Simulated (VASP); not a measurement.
A run of VASP 6.6.1:

INCAR

```
ALGO = Normal ; EDIFF = 1E-6
ENCUT = 500 ; GGA = PE
GGA_COMPAT = False ; ISIF = 2
ISMEAR = 0 ; LASPH = True
LCHARG = True ; LELF = True
LREAL = False ; LVHAR = True
LWAVE = False ; NBANDS = 44
NELM = 120 ; PREC = Accurate
SIGMA = 0.2
```

The input KPOINTS:

```
k-points
0
Gamma
  3 3 4
```

Contents of POSCAR:

```
Sn5H
1.0
    6.3738269097      0.0000000029      0.0000000000
   -3.1869134574      5.5198960217      0.0000000000
    0.0000000000      0.0000000000      5.1844992520
Sn H
5 1
Direct
    0.3333333333      0.6666666667      0.0000000000
    0.6666666667      0.3333333333      0.0000000000
    0.5000000000      0.0000000000      0.5000000000
    0.5000000000      0.5000000000      0.5000000000
    0.0000000000      0.5000000000      0.5000000000
    0.0000000000      0.0000000000      0.0000000000
```

Potentials or basis: VASP PAW PBE potentials, release 64 (Sn_d, H).

Run with:

```bash
$ cat potpaw_PBE.64/Sn_d/POTCAR potpaw_PBE.64/H/POTCAR > POTCAR
$ mpirun -np 1 vasp_std > vasp.out
```

Hardware: 1 thread of Intel(R) Xeon(R) Processor (Emerald Rapids), with other jobs on the host.

How long does it take, and how much memory?

Wall time 74 s on 1 thread of Intel(R) Xeon(R) Processor (Emerald Rapids), on a shared host, peak memory 0.3 GiB. Counts: scf iterations 14, k points 9.
